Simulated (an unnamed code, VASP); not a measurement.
## HfO2 in VASP and in the unnamed code

```xyz
6
Lattice="3.5580 0.0000 0.0000 0.0000 3.5580 0.0000 0.0000 0.0000 5.1719" Properties=species:S:1:pos:R:3 pbc="T T T"
Hf    0.0000    0.0000    0.0000
Hf    1.7790    1.7790    2.5859
O     0.0000    1.7790    1.0199
O     1.7790    0.0000    1.5660
O     1.7790    0.0000    4.1519
O     0.0000    1.7790    3.6059
```

Alike in both runs: task relaxation of cell and atoms; functional PBE; k mesh 8 × 8 × 5; occupations fermi-dirac, width 0.05 eV; no spin polarisation; Hubbard terms Hf d U = 4.0 eV.

```csv
,VASP,unnamed code
version,VASP 6.6.1,unnamed code
potentials or method,"VASP PAW PBE potentials, release 64 (Hf_pv, O)",unnamed-code PAW
plane-wave cutoff (eV),600,420
valence electrons in the cell,44,76
```

The unnamed code gave:

```
gap on the k mesh at the Fermi level, each at its own relaxed structure (eV)  : 5.10
relaxed volume (Å³/atom)                                                      : 11.54
relaxed length of the cell vector where the two differ most in proportion (Å) : 5.248
```

Question: Estimate VASP's values.

Answer: gap on the k mesh at the Fermi level, each at its own relaxed structure (eV): 4.61; relaxed volume (Å³/atom): 11.47; relaxed length of the cell vector where the two differ most in proportion (Å): 5.192.

The programs project onto different local orbitals, so the same U acts differently, and such runs can settle in different states. VASP's potentials hold 44 valence electrons a cell and the unnamed code's 76, so a difference there can come from the potentials and not from the codes.

Neither program's run includes spin-orbit coupling. Noted on the unnamed code's run: odd divisions of the mesh miss points on the zone boundary, where band edges often lie, so the gap on the mesh can be too wide; the plane-wave basis is chosen anew once the cell has moved, so the energies of steps on either side of that aren't comparable.

Cost of the runs:

|  | VASP | unnamed code |
| --- | --- | --- |
| wall time | not given | 42 s |
| run on | 1 core | 2 threads |
| processor | virtual AMD Turin | Arm Neoverse V2 |
| launch command | `mpirun -np 1 vasp_std > vasp.out` | `dft run input.yaml --threads 2 --pin off --max-ram 5632MiB --backend cpu --events-out ev --progress --plain --runs-dir out` |

Each time is that of a single run on a host shared with other jobs, which can slow it. The unnamed code's time covers its whole relaxation, of 9 steps. The unnamed code was a development build. These times show the scale of the cost.
